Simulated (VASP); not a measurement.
Input of a VASP 6.6.1 run:

Contents of INCAR:

```
SYSTEM = CdSe
  PREC = Accurate
  ENCUT = 400
  EDIFF = 1E-6
  ISMEAR = 0
  SIGMA = 0.01
  LREAL = .False.
  LASPH = .True.
  NELM = 120
  ALGO = Normal
  ISIF = 2
  LWAVE = .False.
  LCHARG = .False.
  LDIPOL = .True.
  IDIPOL = 3
  DIPOL = 0.5 0.5 0.333
  GGA = CA
  NBANDS = 16
  GGA_COMPAT = .False.
  NELMDL = -8
```

KPOINTS

```
Automatic mesh
0
Gamma
  6 6 1
  0 0 0
```

POSCAR

```
CdSe
1.0
    4.4131051849      0.0000000000      0.0000000000
   -2.2065525924      3.8218611997      0.0000000000
    0.0000000000      0.0000000000     24.6000000000
Cd Se
1 1
Direct
    0.3333333333      0.6666666667      0.3310589535
    0.6666666667      0.3333333333      0.3356077131
```

Potentials or basis: VASP PAW LDA potentials, release 64 (Cd, Se).

Launch:

```bash
$ cat potpaw_LDA.64/Cd/POTCAR potpaw_LDA.64/Se/POTCAR > POTCAR
$ mpirun -np 1 vasp_std > vasp.out
```

Q: Estimate the band gap on the k mesh.

A: 0.94 eV (least direct gap 0.99 eV).

Q: Predict the largest force.

A: 0.006 eV/Å.

Forces on the atoms (eV/Å):
```
Cd   0.000  0.000  0.006
Se   0.000  0.000 -0.006
```

The LDA single point behind this (2 atoms in its input) took 47 s of wall time on one MPI rank of Intel Xeon 8481C. The host was shared, so the time is rough.
